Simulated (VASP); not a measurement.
# Fe (P6_3/mmc) in VASP: a series of runs, part 2 of 2

VASP 6.6.1. The steps go on from the part before.

### 4 Single point, revPBE

This run uses another cell than the first one, of 10.42 Å³/atom.

File INCAR:

```
SYSTEM = Fe
ALGO = Normal
EDIFF = 1E-6
ENCUT = 520
GGA = RE
ISIF = 2
ISMEAR = -1
LASPH = .TRUE.
LCHARG = .TRUE.
LELF = .TRUE.
LREAL = .FALSE.
LVHAR = .TRUE.
LWAVE = .FALSE.
NBANDS = 24
NELM = 60
PREC = Accurate
SIGMA = 0.1
```

File KPOINTS:

```
k-points
0
G
  19 19 6
  0 0 0
```

File POSCAR:

```
Fe
1.0
    2.4634758803      0.0000000000      0.0000000000
   -1.2317379402      2.1334326940      0.0000000000
    0.0000000000      0.0000000000      7.9300224842
Fe
4
Direct
    1.0000000000      1.0000000000      0.0000000000
    1.0000000000      1.0000000000      0.5000000000
    0.3333333333      0.6666666667      0.2500000000
    0.6666666667      0.3333333333      0.7500000000
```

Potentials or basis: VASP PAW PBE potentials, release 64 (Fe).

Run with:

```sh
$ cat potpaw_PBE.64/Fe/POTCAR > POTCAR
$ mpirun -np 1 vasp_std > vasp.out
```

OUTCAR:

```text
SYSTEM = Fe
   EDIFF = 1E-6
   ENCUT = 520
   GGA = RE
   ISIF = 2
   ISMEAR = -1
   LASPH = .TRUE.
   LREAL = .FALSE.
   NELM = 60
   PREC = Accurate

 ion  position               nearest neighbor table
   1  0.000  0.000  0.000-   3 2.44   4 2.44   4 2.44   3 2.44   4 2.44   3 2.44
   2  0.000  0.000  0.500-   3 2.44   4 2.44   4 2.44   3 2.44   4 2.44   3 2.44
   3  0.333  0.667  0.250-   1 2.44   2 2.44   1 2.44   2 2.44   1 2.44   2 2.44
   4  0.667  0.333  0.750-   1 2.44   2 2.44   1 2.44   2 2.44   1 2.44   2 2.44

  LATTYP: Found a hexagonal cell.
 ALAT       =     2.4634758803
 C/A-ratio  =     3.2190380055

  Lattice vectors:

 A1 = (   2.4634758803,   0.0000000000,   0.0000000000)
 A2 = (  -1.2317379402,   2.1334326940,   0.0000000000)
 A3 = (   0.0000000000,   0.0000000000,   7.9300224842)

Analysis of symmetry for initial positions (statically):
=====================================================================
 Subroutine PRICEL returns:
 Original cell was already a primitive cell.

 Routine SETGRP: Setting up the symmetry group for a
 hexagonal supercell.

 Subroutine GETGRP returns: Found 24 space group operations
 (whereof 12 operations were pure point group operations)
 out of a pool of 24 trial point group operations.

The static configuration has the point symmetry D_3d.
 The point group associated with its full space group is D_6h.

Analysis of symmetry for dynamics (positions and initial velocities):
=====================================================================
 Subroutine PRICEL returns:
 Original cell was already a primitive cell.

 Routine SETGRP: Setting up the symmetry group for a
 hexagonal supercell.

 Subroutine GETGRP returns: Found 24 space group operations
 (whereof 12 operations were pure point group operations)
 out of a pool of 24 trial point group operations.

The dynamic configuration has the point symmetry D_3d.
 The point group associated with its full space group is D_6h.

 Subroutine INISYM returns: Found 24 space group operations
 (whereof 12 operations are pure point group operations),
[... 120 lines left out ...]
     AMIX_MAG =   1.60;   BMIX_MAG =  1.00
  volume/ion in A,a.u.               =      10.42        70.31
  Fermi-wavevector in a.u.,A,eV,Ry     =   1.499078  2.832847 30.575491  2.247235
  Thomas-Fermi vector in A             =   2.610754
   LORBIT       =      0    0 simple, 1 ext, 2 COOP (PROOUT), +10 PAW based schemes
   GGA     = RE    functional components
   LHFCALC =     F    Hartree Fock is set to
   AEXX    =    0.0000 exact exchange contribution
   IVDW    =     0    specifies the selected vdW correction
   LEPSILON=     F    determine dielectric tensor
   LRPA    =     F    only Hartree local field effects (RPA)
 non-spin polarized calculation
  energy-cutoff  :      520.00
  volume of cell :       41.68
 maximum number of plane-waves:      1147
   NGX =  9   NGY =  9   NGZ = 29

 number of electron      32.0000019 magnetization

 Free energy of the ion-electron system (eV)
  ---------------------------------------------------
  ext. energy  EPLUGINS =         0.00000000
  ---------------------------------------------------
  free energy    TOTEN  =       -30.73404561 eV

  energy without entropy =      -30.50306325  energy(sigma->0) =      -30.61855443

 E-fermi :   6.7316     XC(G=0): -13.6022

 val. band max:        6.7302708674   @ k =   0.0526   0.0526   0.1667
 cond. band min:       6.7382925535   @ k =   0.3158   0.2632   0.3333
 fundamental gap:      0.0080216861
 Fermi energy:         6.7316403815

 k-point     1 :       0.0000    0.0000    0.0000
  band No.  band energies     occupation
      1      -2.0399      2.00000
      2       0.3108      2.00000
      3       0.3162      2.00000
      4       1.9618      2.00000
      5       4.6629      2.00000
      6       4.6681      2.00000
[... 637 lines left out ...]
     23       8.9537      0.00000
     24      14.7633      0.00000

 [... further k-points ...]

------------------------ aborting loop because EDIFF is reached ----------------------------------------

  FORCE on cell =-STRESS in cart. coord.  units (eV):
  Direction    XX          YY          ZZ          XY          YZ          ZX
  --------------------------------------------------------------------------------------
  -------------------------------------------------------------------------------------
  Total       -0.1420746     -0.1420746     -0.1571931      0.0000000     -0.0000000      0.0000000
  in kB       -5.4616692     -5.4616692     -6.0428588      0.0000000     -0.0000000      0.0000000
  external PRESSURE =      -5.6553990 kB  Pullay stress =       0.0000000 kB

 VOLUME and BASIS-vectors are now :
 -----------------------------------------------------------------------------
  energy-cutoff  :      520.00
  volume of cell :       41.68
      direct lattice vectors                 reciprocal lattice vectors
     2.463475880  0.000000000  0.000000000     0.405930502  0.234364084  0.000000000
    -1.231737940  2.133432694  0.000000000     0.000000000  0.468728169  0.000000000
     0.000000000  0.000000000  7.930022484     0.000000000  0.000000000  0.126103047

 POSITION                                       TOTAL-FORCE (eV/Angst)
 -----------------------------------------------------------------------------------
      0.00000      0.00000      0.00000        -0.000000      0.000000      0.000000
      0.00000      0.00000      3.96501        -0.000000      0.000000      0.000000
     -0.00000      1.42229      1.98251         0.000000      0.000000      0.000000
      1.23174      0.71114      5.94752        -0.000000     -0.000000     -0.000000
 -----------------------------------------------------------------------------------
    total drift:                                0.000000     -0.000000      0.000000

  FREE ENERGIE OF THE ION-ELECTRON SYSTEM (eV)
  ---------------------------------------------------
  free  energy   TOTEN  =       -30.7340456095 eV

  energy  without entropy=      -30.5030632515  energy(sigma->0) =      -30.61855443
```

OSZICAR:

```text
N       E                     dE             d eps       ncg     rms          rms(c)
DAV:   1     0.228270680319E+03    0.22827E+03   -0.14024E+04  7832   0.178E+03
DAV:   2    -0.235677259688E+02   -0.25184E+03   -0.23553E+03  7832   0.349E+02
DAV:   3    -0.365506214412E+02   -0.12983E+02   -0.11488E+02  8424   0.112E+02
DAV:   4    -0.368619463877E+02   -0.31132E+00   -0.30121E+00  7888   0.179E+01
DAV:   5    -0.368650668477E+02   -0.31205E-02   -0.31193E-02  8424   0.153E+00    0.234E+01
DAV:   6    -0.311950327771E+02    0.56700E+01   -0.42277E+01  7728   0.937E+01    0.429E+00
DAV:   7    -0.308823810224E+02    0.31265E+00   -0.29887E+00  8192   0.269E+01    0.478E+00
DAV:   8    -0.309929581868E+02   -0.11058E+00   -0.14063E+00  8800   0.229E+01    0.686E+00
DAV:   9    -0.307524325796E+02    0.24053E+00   -0.41174E-01  9336   0.127E+01    0.714E-01
DAV:  10    -0.307362966371E+02    0.16136E-01   -0.22304E-02  8624   0.158E+00    0.190E-01
DAV:  11    -0.307340322222E+02    0.22644E-02   -0.16740E-03  7704   0.565E-01    0.518E-02
DAV:  12    -0.307340566186E+02   -0.24396E-04   -0.13057E-04  8200   0.172E-01    0.212E-02
DAV:  13    -0.307340480585E+02    0.85601E-05   -0.71247E-06  7776   0.443E-02    0.603E-03
DAV:  14    -0.307340450080E+02    0.30505E-05   -0.44371E-07  3904   0.878E-03    0.228E-03
DAV:  15    -0.307340456095E+02   -0.60156E-06   -0.94304E-08  3904   0.410E-03
   1 F= -.30734046E+02 E0= -.30618554E+02  d E =-.230982E+00
```

It took 3.1 min on 1 thread of Intel Xeon 8259CL, shared host; peak memory 0.24 GiB.

Results:

```
Free energy            : -30.7340 eV
Pressure               : -0.6 GPa
Band gap on the k mesh : zero (bands 16 and 17 overlap by 1.65 eV)
```

Levels at points of the mesh, in eV from the Fermi level:
```tsv
k point	band 14	band 15	band 16	band 17	band 18	band 19
(0.00, 0.00, 0.00)	-1.28	-1.28	-0.45	-0.45	-0.02	-0.02
(0.00, 0.00, 0.50)	-1.47	-1.17	-1.17	-0.21	-0.21	-0.21
```

Caveat: the PAW data sets were made with another functional, which shifts forces and pressure a little; the run has no spin polarisation. Spin polarisation is off, so any magnetic state and its effect on volume and gap are missing.

### 5 The runs side by side

| cell | k mesh | gap on the mesh (eV) | pressure (GPa) |
| --- | --- | --- | --- |
| a = 2.396, b = 2.396, c = 7.713 Å, angles 90.0, 90.0, 120.0°, 4 atoms | 16 × 16 × 5 | none | 26.4 |
| a = 2.558, b = 2.558, c = 8.235 Å, angles 90.0, 90.0, 120.0°, 4 atoms | 16 × 16 × 5 | none | -23.7 |
| a = 2.463, b = 2.463, c = 7.930 Å, angles 90.0, 90.0, 120.0°, 4 atoms | 19 × 19 × 6 | none | -0.6 |

Alike in all rows: task single point; level revPBE; potentials or basis VASP PAW PBE potentials, release 64 (Fe); no spin polarisation; cutoff (eV) 520; smearing fermi-dirac 0.1 eV.

Caveats: the PAW data sets were made with another functional, which shifts forces and pressure a little; the run has no spin polarisation; the cell stands under pressure (at least some runs); the cell stands under tension (at least some runs).

Total energies depend on the potentials used, so only differences within one code and one set of settings carry meaning.
